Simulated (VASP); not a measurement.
Here is a VASP 6.6.1 calculation.

Contents of INCAR:

```
ALGO = Normal
EDIFF = 1E-8
ENCUT = 600
GGA = PS
IBRION = 6
ISIF = 3
ISMEAR = -1
LASPH = T
LCHARG = F
LREAL = F
LWAVE = F
NBANDS = 10
NELM = 60
NFREE = 2
NSW = 1
POTIM = 0.015
PREC = Accurate
SIGMA = 0.15
```

The input KPOINTS:

```
k-points
0
Gamma
  20 20 20
```

Contents of POSCAR:

```
Ir
1.0
    0.0000000000      1.8990587510      1.8990587510
    1.8990587510      0.0000000000      1.8990587510
    1.8990587510      1.8990587510      0.0000000000
Ir
1
Direct
    0.0000000000      0.0000000000      0.0000000000
```

Potentials or basis: VASP PAW PBE potentials, release 64 (Ir).

Run with:

```console
$ cat potpaw_PBE.64/Ir/POTCAR > POTCAR
$ mpirun -np 1 vasp_std > vasp.out
```

Q: Predict the elastic constants C11, C12, C44.

A: 723, 309, 314 GPa.

Q: Predict the Voigt bulk modulus.

A: 447 GPa.

Clamped-ion elastic tensor (GPa):
```
723 309 309   0   0   0
309 723 309   0   0   0
309 309 723   0   0   0
  0   0   0 314   0   0
  0   0   0   0 314   0
  0   0   0   0   0 314
```

Note on the elastic constants: the cell is under a pressure of 12.3 GPa, the mean of the first three numbers on OUTCAR's first "in kB" line. By the convention of its IBRION = 6 tables, VASP leaves the pressure out of the nine constants of the upper-left block (C11, C12, …, C33). The slopes of stress against strain, which give the moduli and decide stability, include it. So 12.3 GPa was added to those nine, and the others, such as C44, are unchanged. That makes C11 723 GPa in place of 711, and the Voigt bulk modulus 447 GPa in place of 435.

Caveat: the cell is under stress, which shifts elastic constants; the PAW data sets were made with another functional, which shifts forces and pressure a little.

Time and hardware: the PBEsol elastic-constant run behind this took 14 min of wall time on one MPI rank of AMD EPYC 9R45 (Zen 5). The host was shared with other jobs.
